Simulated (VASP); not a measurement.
# Cu16HO in VASP: single point with PBE+D3(BJ)

Aim: the single point of Cu16HO with PBE+D3(BJ).

Everything below comes from runs of VASP 6.6.1. Logs are shortened: lines on timing, memory, paths and dates and some standing lists are left out, and cuts for length are marked.

## (1) The cell of the first run

The cell holds a slab with vacuum, 18 atoms: a = 5.105 Å, b = 5.105 Å, c = 21.915 Å, α = 90.00°, β = 90.00°, γ = 90.00°.

## (2) Single point, PBE+D3(BJ)

Input file INCAR:

```
ALGO = Normal ; EDIFF = 1E-6
ENCUT = 520 ; GGA = PE
GGA_COMPAT = F ; ISIF = 2
ISMEAR = 1 ; IVDW = 12
LASPH = T ; LCHARG = F
LREAL = F ; LWAVE = F
NBANDS = 106 ; NELM = 120
NELMDL = -8 ; PREC = Accurate
SIGMA = 0.1
```

Input file KPOINTS:

```
k-points
0
Gamma
  2 2 1
```

Input file POSCAR:

```
Cu16HO
1.0
    5.1053109602      0.0000000000      0.0000000000
    0.0000000000      5.1053109602      0.0000000000
    0.0000000000      0.0000000000     21.9150000000
Cu O H
16 1 1
Direct
    0.2500000000      0.2500000000      0.1140771200
    0.7500000000      0.2500000000      0.1140771200
    0.2500000000      0.7500000000      0.1140771200
    0.7500000000      0.7500000000      0.1140771200
    0.0000000000      0.0000000000      0.1964407900
    0.5000000000      0.0000000000      0.1964407900
    0.0000000000      0.5000000000      0.1964407900
    0.5000000000      0.5000000000      0.1964407900
    0.2431775500      0.2499476100      0.2780296800
    0.7573702000      0.2499432000      0.2782967400
    0.2476354300      0.7499656700      0.2772723400
    0.7521243100      0.7499625700      0.2771941200
    0.0015692900      0.0068861200      0.3616284200
    0.4998702500      0.0028736200      0.3540636000
    0.0015165900      0.4928532000      0.3616230200
    0.4998391700      0.4970428600      0.3540519000
   -0.0178506500     -0.2501730300      0.4279638200
    0.1402811800      0.7497171600      0.4527126700
```

Potentials or basis: VASP PAW PBE potentials, release 64 (Cu, O, H).

Started as:

```bash
$ cat potpaw_PBE.64/Cu/POTCAR potpaw_PBE.64/O/POTCAR potpaw_PBE.64/H/POTCAR > POTCAR
$ mpirun -np 1 vasp_std > vasp.out
```

OUTCAR:

```text
EDIFF = 1E-6
   ENCUT = 520
   GGA = PE
   ISIF = 2
   ISMEAR = 1
   IVDW = 12
   LASPH = T
   LREAL = F
   NELM = 120
   NELMDL = -8
   PREC = Accurate
 IVDW          = 12

 ion  position               nearest neighbor table
   1  0.250  0.250  0.114-   5 2.55   6 2.55   7 2.55   8 2.55   2 2.55   3 2.55   3 2.55   2 2.55

   2  0.750  0.250  0.114-   5 2.55   6 2.55   7 2.55   8 2.55   1 2.55   4 2.55   4 2.55   1 2.55

   3  0.250  0.750  0.114-   5 2.55   6 2.55   7 2.55   8 2.55   1 2.55   4 2.55   1 2.55   4 2.55
[... 23 lines left out ...]
  15  0.002  0.493  0.362-  17 1.96  13 2.48   9 2.53  10 2.53  16 2.55  16 2.57  11 2.59  12 2.60
                            13 2.62
  16  0.500  0.497  0.354-  10 2.47   9 2.47  11 2.48  12 2.48  14 2.52  15 2.55  15 2.57  14 2.58

  17  0.982  0.750  0.428-  18 0.97  15 1.96  13 1.96
  18  0.140  0.750  0.453-  17 0.97

  LATTYP: Found a simple tetragonal cell.
 ALAT       =     5.1053109602
 C/A-ratio  =     4.2925886730

  Lattice vectors:

 A1 = (   5.1053109602,   0.0000000000,   0.0000000000)
 A2 = (   0.0000000000,   5.1053109602,   0.0000000000)
 A3 = (   0.0000000000,   0.0000000000,  21.9150000000)

Analysis of symmetry for initial positions (statically):
=====================================================================
 Subroutine PRICEL returns:
 Original cell was already a primitive cell.

 Routine SETGRP: Setting up the symmetry group for a
 simple tetragonal supercell.

 Subroutine GETGRP returns: Found  1 space group operations
 (whereof  1 operations were pure point group operations)
 out of a pool of 16 trial point group operations.

The static configuration has the point symmetry C_1 .

Analysis of symmetry for dynamics (positions and initial velocities):
=====================================================================
 Subroutine PRICEL returns:
 Original cell was already a primitive cell.

 Routine SETGRP: Setting up the symmetry group for a
 simple tetragonal supercell.

 Subroutine GETGRP returns: Found  1 space group operations
 (whereof  1 operations were pure point group operations)
 out of a pool of 16 trial point group operations.

The dynamic configuration has the point symmetry C_1 .

 Subroutine INISYM returns: Found  1 space group operations
[... 109 lines left out ...]
   LREAL  =      F    real-space projection
   EDIFFG = 0.1E-04   stopping-criterion for IOM
   NSW    =      0    number of steps for IOM
   IBRION =     -1    ionic relax: 0-MD 1-quasi-New 2-CG
   NFREE  =      0    steps in history (QN), initial steepest desc. (CG)
   ISIF   =      2    stress and relaxation
   ISYM   =      2    0-nonsym 1-usesym 2-fastsym
   POTIM  = 0.5000    time-step for ionic-motion
   TEBEG  =    0.0;   TEEND  =   0.0 temperature during run
   PSTRESS=    0.0 pullay stress
   NELECT =     183.0000    total number of electrons
   NUPDOWN=      -1.0000    fix difference up-down
   EMIN   =  10.00;   EMAX   =-10.00  energy-range for DOS
   EFERMI =   0.00;   METHOD = LEGACY
   ISMEAR =     1;   SIGMA  =   0.10  broadening in eV -4-tet -1-fermi 0-gaus
   EFERMI_NEDOS =   21; number of points for ismear=-14 and -15
   IALGO  =     38    algorithm
   IMIX   =      4    mixing-type and parameters
     AMIX     =   0.40;   BMIX     =  1.00
     AMIX_MAG =   1.60;   BMIX_MAG =  1.00
  volume/ion in A,a.u.               =      31.73       214.15
  Fermi-wavevector in a.u.,A,eV,Ry     =   1.120203  2.116876 17.073323  1.254854
  Thomas-Fermi vector in A             =   2.256847
   LORBIT       =      0    0 simple, 1 ext, 2 COOP (PROOUT), +10 PAW based schemes
   GGA     = PE    functional components
   LHFCALC =     F    Hartree Fock is set to
   AEXX    =    0.0000 exact exchange contribution
   IVDW    =    12    specifies the selected vdW correction
   LEPSILON=     F    determine dielectric tensor
   LRPA    =     F    only Hartree local field effects (RPA)
 non-spin polarized calculation
 Methfessel and Paxton  Order N= 1 SIGMA  =   0.10
  energy-cutoff  :      520.00
  volume of cell :      571.20
 maximum number of plane-waves:     15437
 NGX is ok and might be reduce to    40

 number of electron     182.9999822 magnetization

 Free energy of the ion-electron system (eV)
  ---------------------------------------------------
  ext. energy  EPLUGINS =         0.00000000
  ---------------------------------------------------
  free energy    TOTEN  =       -64.95730209 eV

  energy without entropy =      -64.95085640  energy(sigma->0) =      -64.95515352

 E-fermi :  -0.3036     XC(G=0):  -5.2628

 val. band max:       -0.3612858560   @ k =   0.0000   0.0000   0.0000
 cond. band min:      -0.2632733262   @ k =   0.0000   0.0000   0.0000
 fundamental gap:      0.0980125298
 Fermi energy:        -0.3036141235

 k-point     1 :       0.0000    0.0000    0.0000
  band No.  band energies     occupation
      1     -20.1149      2.00000
      2      -9.3323      2.00000
      3      -8.0367      2.00000
      4      -7.2949      2.00000
      5      -5.5643      2.00000
      6      -5.5232      2.00000
[... 413 lines left out ...]
    102       4.7343      0.00000
    103       5.1198      0.00000
 [bands above 103 left out]

------------------------ aborting loop because EDIFF is reached ----------------------------------------

 Edisp (eV)   -6.75638

 E8    (eV) :    -2.9970

  FORCE on cell =-STRESS in cart. coord.  units (eV):
  Direction    XX          YY          ZZ          XY          YZ          ZX
  --------------------------------------------------------------------------------------
  -------------------------------------------------------------------------------------
  Total      -9.47502    -7.95671    -0.03129     0.00054     0.00876     0.08969
  in kB     -26.57694   -22.31815    -0.08777     0.00153     0.02456     0.25156
  external pressure =      -16.33 kB  Pullay stress =        0.00 kB

 VOLUME and BASIS-vectors are now :
 -----------------------------------------------------------------------------
  energy-cutoff  :      520.00
  volume of cell :      571.20
      direct lattice vectors                 reciprocal lattice vectors
     5.105310960  0.000000000  0.000000000     0.195874455  0.000000000  0.000000000
     0.000000000  5.105310960  0.000000000     0.000000000  0.195874455  0.000000000
     0.000000000  0.000000000 21.915000000     0.000000000  0.000000000  0.045630846

 POSITION                                       TOTAL-FORCE (eV/Angst)
 -----------------------------------------------------------------------------------
      1.27633      1.27633      2.50000        -0.069457      0.000033      0.191941
      3.82898      1.27633      2.50000         0.068895      0.000039      0.207945
      1.27633      3.82898      2.50000        -0.049452     -0.000078      0.229048
      3.82898      3.82898      2.50000         0.048705     -0.000080      0.237161
      0.00000      0.00000      4.30500        -0.002931     -0.105501     -0.374459
      2.55266      0.00000      4.30500         0.001117      0.098854     -0.238778
[... 10 lines left out ...]
      5.01418      3.82810      9.37883        -0.030523      0.000647     -0.053739
      0.71618      3.82754      9.92120         0.049882      0.000568      0.158502
 -----------------------------------------------------------------------------------
    total drift:                               -0.000303      0.000120     -0.000318

  FREE ENERGIE OF THE ION-ELECTRON SYSTEM (eV)
  ---------------------------------------------------
  free  energy   TOTEN  =       -71.7136806705 eV

  energy  without entropy=      -71.7072349835  energy(sigma->0) =      -71.71153211
```

stdout:

```text
POSCAR found type information on POSCAR CuO H
 POSCAR found :  3 types and      18 ions
 scaLAPACK will be used
 -----------------------------------------------------------------------------
|                                                                             |
|                                                                             |
|     You have a (more or less) 'large supercell' and for larger cells it     |
|     might be more efficient to use real-space projection operators.         |
|     Therefore, try LREAL= Auto in the INCAR file.                           |
|     Mind: For very accurate calculation, you might also keep the            |
|     reciprocal projection scheme (i.e. LREAL=.FALSE.).                      |
|                                                                             |
 -----------------------------------------------------------------------------

 LDA part: xc-table for (Slater+PW92), standard interpolation
 POSCAR, INCAR and KPOINTS ok, starting setup
 FFT: planning ... GRIDC
 FFT: planning ... GRID_SOFT
 FFT: planning ... GRID
 WAVECAR not read
 entering main loop
```

Wall time 14 min (1 thread of Oxide Virtual Turin-like, shared host); peak memory 0.61 GiB.

Results:

- Free energy: -71.7137 eV
- Largest force: 0.389 eV/Å
- Band gap on the k mesh: zero (an odd number of electrons rules out a gap without spin polarisation)
- Dispersion energy per atom: -0.375 eV

Forces on the atoms (eV/Å):
```
Cu  -0.069  0.000  0.192
Cu   0.069  0.000  0.208
Cu  -0.049  0.000  0.229
Cu   0.049  0.000  0.237
Cu  -0.003 -0.106 -0.374
Cu   0.001  0.099 -0.239
Cu  -0.003  0.104 -0.374
Cu   0.001 -0.100 -0.239
Cu  -0.066  0.000 -0.032
Cu   0.059  0.000 -0.058
Cu  -0.110  0.000 -0.046
Cu   0.111  0.000  0.001
Cu   0.004  0.093  0.051
Cu  -0.008  0.036  0.144
Cu   0.004 -0.093  0.050
Cu  -0.008 -0.036  0.145
O   -0.031  0.001 -0.054
H    0.050  0.001  0.159
```

Caveat: the k points lie up to 0.62 Å⁻¹ apart, too coarse for converged energies and pressures of a metal; there is no dipole correction, which matters where the two faces differ.

The gap in the log of VASP goes by the Fermi energy; the results here count the filled bands.